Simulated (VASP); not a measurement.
# Si5Mo2 (I4/mmm) in VASP: a series of runs, part 2 of 2

VASP 6.6.1. The steps go on from the part before.

## 3. Single point, PBE

INCAR

```
  PREC = Accurate
  ENCUT = 500
  EDIFF = 1E-6
  ISMEAR = 0
  SIGMA = 0.2
  LREAL = F
  LASPH = T
  NELM = 120
  ALGO = Normal
  ISIF = 2
  LWAVE = F
  LCHARG = F
  GGA = PE
  NBANDS = 33
  GGA_COMPAT = F
```

KPOINTS

```
Automatic mesh
0
Gamma
  4 4 4
```

POSCAR

```
Si5Mo2
1.0
   -3.1202417114      3.1202417114      2.7047068693
    3.1202417114     -3.1202417114      2.7047068693
    3.1202417114      3.1202417114     -2.7047068693
Si Mo
5 2
Direct
    0.6993453872      0.3006438155      0.9999892027
    0.3006546128      0.6993561845      0.0000107973
    0.6993561845      0.6993453872      0.3987015717
    0.3006438155      0.3006546128      0.6012984283
    0.0000000000      0.0000000000      0.0000000000
    0.2500000000      0.7500000000      0.5000000000
    0.7500000000      0.2500000000      0.5000000000
```

Potentials or basis: VASP PAW PBE potentials, release 64 (Si, Mo_sv).

Launch:

```console
$ cat potpaw_PBE.64/Si/POTCAR potpaw_PBE.64/Mo_sv/POTCAR > POTCAR
$ mpirun -np 1 vasp_std > vasp.out
```

OUTCAR:

```text
PREC = Accurate
   ENCUT = 500
   EDIFF = 1E-6
   ISMEAR = 0
   LREAL = F
   LASPH = T
   NELM = 120
   ISIF = 2
   GGA = PE

 ion  position               nearest neighbor table
   1  0.699  0.301  1.000-   3 2.49   4 2.49   7 2.63   6 2.63   6 2.63   7 2.63   5 2.65   2 2.85
                             2 2.85
   2  0.301  0.699  0.000-   3 2.49   4 2.49   7 2.63   6 2.63   6 2.63   7 2.63   5 2.65   1 2.85
                             1 2.85
   3  0.699  0.699  0.399-   1 2.49   2 2.49   7 2.63   6 2.63   6 2.63   7 2.63   5 2.65   4 2.85
                             4 2.85
   4  0.301  0.301  0.601-   1 2.49   2 2.49   6 2.63   7 2.63   7 2.63   6 2.63   5 2.65   3 2.85
                             3 2.85
   5  0.000  0.000  0.000-   4 2.65   3 2.65   2 2.65   1 2.65
   6  0.250  0.750  0.500-   4 2.63   2 2.63   1 2.63   3 2.63   3 2.63   2 2.63   1 2.63   4 2.63
                             7 2.70   7 2.70
   7  0.750  0.250  0.500-   3 2.63   1 2.63   2 2.63   4 2.63   4 2.63   1 2.63   2 2.63   3 2.63
                             6 2.70   6 2.70

  LATTYP: Found a body centered tetragonal cell.
 ALAT       =     6.2404834228
 C/A-ratio  =     0.8668260729

  Lattice vectors:

 A1 = (  -3.1202417114,   3.1202417114,   2.7047068693)
 A2 = (   3.1202417114,  -3.1202417114,   2.7047068693)
 A3 = (   3.1202417114,   3.1202417114,  -2.7047068693)

Analysis of symmetry for initial positions (statically):
=====================================================================
 Subroutine PRICEL returns:
 Original cell was already a primitive cell.

 Routine SETGRP: Setting up the symmetry group for a
 body centered tetragonal supercell.

 Subroutine GETGRP returns: Found  8 space group operations
 (whereof  8 operations were pure point group operations)
 out of a pool of 16 trial point group operations.

The static configuration has the point symmetry C_4h.

Analysis of symmetry for dynamics (positions and initial velocities):
=====================================================================
 Subroutine PRICEL returns:
 Original cell was already a primitive cell.

 Routine SETGRP: Setting up the symmetry group for a
 body centered tetragonal supercell.

 Subroutine GETGRP returns: Found  8 space group operations
 (whereof  8 operations were pure point group operations)
 out of a pool of 16 trial point group operations.

The dynamic configuration has the point symmetry C_4h.

 Subroutine INISYM returns: Found  8 space group operations
 (whereof  8 operations are pure point group operations),
 and found     1 'primitive' translations

----------------------------------------------------------------------------------------

                                     Primitive cell

  volume of cell :     105.3311

  direct lattice vectors                    reciprocal lattice vectors
    -3.120241711  3.120241711  2.704706869     0.000000000  0.160243996  0.184862916
     3.120241711 -3.120241711  2.704706869     0.160243996  0.000000000  0.184862916
     3.120241711  3.120241711 -2.704706869     0.160243996  0.160243996  0.000000000

  length of vectors
     5.175640629  5.175640629  5.175640629     0.244647575  0.244647575  0.226619232

  position of ions in fractional coordinates (direct lattice)
     0.699345387  0.300643816  0.999989203
     0.300654613  0.699356184  0.000010797
[... 54 lines left out ...]
  0.500000  0.500000  0.250000      4.000000
 -0.250000  0.500000  0.250000      8.000000
 -0.250000 -0.250000  0.250000      2.000000
  0.500000  0.500000  0.500000      1.000000
   k-points           NKPTS =     14   k-points in BZ     NKDIM =     14   number of bands    NBANDS=     33
   number of dos      NEDOS =    301   number of ions     NIONS =      7
   total plane-waves  NPLWV =  64000
   dimension x,y,z NGX =    40 NGY =   40 NGZ =   40
   dimension x,y,z NGXF=    80 NGYF=   80 NGZF=   80
   ions per type =               5   2
   NGX,Y,Z   is equivalent  to a cutoff of  12.85, 12.85, 12.85 a.u.
   NGXF,Y,Z  is equivalent  to a cutoff of  25.70, 25.70, 25.70 a.u.
 SYSTEM =  unknown system
   PREC   = accura    normal or accurate (medium, high low for compatibility)
   ISTART =      0    job   : 0-new  1-cont  2-samecut
   ICHARG =      2    charge: 1-file 2-atom 10-const
   ISPIN  =      1    spin polarized calculation?
   LNONCOLLINEAR =      F non collinear calculations
   LSORBIT =      F    spin-orbit coupling
   LASPH  =      T    aspherical Exc in radial PAW
   ENCUT  =  500.0 eV  36.75 Ry    6.06 a.u.   9.44  9.44  9.44*2*pi/ulx,y,z
   NELM   =    120;   NELMIN=  2; NELMDL= -5     # of ELM steps
   EDIFF  = 0.1E-05   stopping-criterion for ELM
   LREAL  =      F    real-space projection
   EDIFFG = 0.1E-04   stopping-criterion for IOM
   NSW    =      0    number of steps for IOM
   IBRION =     -1    ionic relax: 0-MD 1-quasi-New 2-CG
   NFREE  =      0    steps in history (QN), initial steepest desc. (CG)
   ISIF   =      2    stress and relaxation
   ISYM   =      2    0-nonsym 1-usesym 2-fastsym
   POTIM  = 0.5000    time-step for ionic-motion
   TEBEG  =    0.0;   TEEND  =   0.0 temperature during run
   PSTRESS=    0.0 pullay stress
   NELECT =      48.0000    total number of electrons
   NUPDOWN=      -1.0000    fix difference up-down
   EMIN   =  10.00;   EMAX   =-10.00  energy-range for DOS
   EFERMI =   0.00;   METHOD = LEGACY
   ISMEAR =     0;   SIGMA  =   0.20  broadening in eV -4-tet -1-fermi 0-gaus
   EFERMI_NEDOS =   21; number of points for ismear=-14 and -15
   IALGO  =     38    algorithm
   IMIX   =      4    mixing-type and parameters
     AMIX     =   0.40;   BMIX     =  1.00
     AMIX_MAG =   1.60;   BMIX_MAG =  1.00
  volume/ion in A,a.u.               =      15.05       101.54
  Fermi-wavevector in a.u.,A,eV,Ry     =   1.259804  2.380685 21.593893  1.587106
  Thomas-Fermi vector in A             =   2.393346
   LORBIT       =      0    0 simple, 1 ext, 2 COOP (PROOUT), +10 PAW based schemes
   GGA     = PE    functional components
   LHFCALC =     F    Hartree Fock is set to
   AEXX    =    0.0000 exact exchange contribution
   IVDW    =     0    specifies the selected vdW correction
   LEPSILON=     F    determine dielectric tensor
   LRPA    =     F    only Hartree local field effects (RPA)
 non-spin polarized calculation
 Gauss-broadening in eV      SIGMA  =   0.20
  energy-cutoff  :      500.00
  volume of cell :      105.33
 maximum number of plane-waves:      2692
 NGX is ok and might be reduce to    40
   NGX = 19   NGY = 19   NGZ = 19

 number of electron      48.0000000 magnetization

 Free energy of the ion-electron system (eV)
  ---------------------------------------------------
  ext. energy  EPLUGINS =         0.00000000
  ---------------------------------------------------
  free energy    TOTEN  =       -47.10113245 eV

  energy without entropy =      -47.02217416  energy(sigma->0) =      -47.06165331

 E-fermi :  10.6961     XC(G=0): -11.7108

 val. band max:       10.6736147171   @ k =  -0.2500   0.5000   0.2500
 cond. band min:      10.9105034268   @ k =  -0.2500   0.5000   0.2500
 fundamental gap:      0.2368887097
 Fermi energy:        10.6961009460

 k-point     1 :       0.0000    0.0000    0.0000
  band No.  band energies     occupation
      1     -50.2602      2.00000
      2     -50.1297      2.00000
      3     -24.9709      2.00000
      4     -24.4095      2.00000
      5     -24.4095      2.00000
      6     -24.2776      2.00000
[... 493 lines left out ...]
     32      14.1894      0.00000
     33      14.8446      0.00000

------------------------ aborting loop because EDIFF is reached ----------------------------------------

  FORCE on cell =-STRESS in cart. coord.  units (eV):
  Direction    XX          YY          ZZ          XY          YZ          ZX
  --------------------------------------------------------------------------------------
  -------------------------------------------------------------------------------------
  Total        0.3299112      0.3299112      0.0547498      0.0000000      0.0000000      0.0000000
  in kB        5.0182354      5.0182354      0.8327921      0.0000001      0.0000000      0.0000000
  external PRESSURE =       3.6230876 kB  Pullay stress =       0.0000000 kB

 VOLUME and BASIS-vectors are now :
 -----------------------------------------------------------------------------
  energy-cutoff  :      500.00
  volume of cell :      105.33
      direct lattice vectors                 reciprocal lattice vectors
    -3.120241711  3.120241711  2.704706869     0.000000000  0.160243996  0.184862916
     3.120241711 -3.120241711  2.704706869     0.160243996  0.000000000  0.184862916
     3.120241711  3.120241711 -2.704706869     0.160243996  0.160243996  0.000000000

 POSITION                                       TOTAL-FORCE (eV/Angst)
 -----------------------------------------------------------------------------------
      1.87616      4.36425      0.00000        -0.065615      0.066219      0.000000
      1.24408     -1.24401      2.70471         0.065615     -0.066219     -0.000000
      1.24401      1.24408      2.70471         0.066219      0.065615      0.000000
      1.87623      1.87616      0.00000        -0.066219     -0.065615     -0.000000
      0.00000      0.00000      0.00000        -0.000000     -0.000000     -0.000000
      3.12024      0.00000      1.35235        -0.000000     -0.000000     -0.000000
      0.00000      3.12024      1.35235         0.000000     -0.000000     -0.000000
 -----------------------------------------------------------------------------------
    total drift:                                0.000000      0.000000      0.000000

  FREE ENERGIE OF THE ION-ELECTRON SYSTEM (eV)
  ---------------------------------------------------
  free  energy   TOTEN  =       -47.1011324537 eV

  energy  without entropy=      -47.0221741590  energy(sigma->0) =      -47.06165331
```

It took 51 s on 1 thread of Intel Xeon 8481C, shared host; peak memory 0.24 GiB.

Results:

* Free energy: -47.1011 eV
* Pressure: 0.4 GPa
* Largest force: 0.093 eV/Å
* Band gap on the k mesh: zero (bands 24 and 25 overlap by 1.16 eV)

Forces on the atoms (eV/Å):
```
Si  -0.066  0.066  0.000
Si   0.066 -0.066  0.000
Si   0.066  0.066  0.000
Si  -0.066 -0.066  0.000
Si   0.000  0.000  0.000
Mo   0.000  0.000  0.000
Mo   0.000  0.000  0.000
```

Caveat: the k points lie up to 0.38 Å⁻¹ apart, too coarse for converged energies and pressures of a metal.

The gap in the log of VASP goes by the Fermi energy; the results here count the filled bands.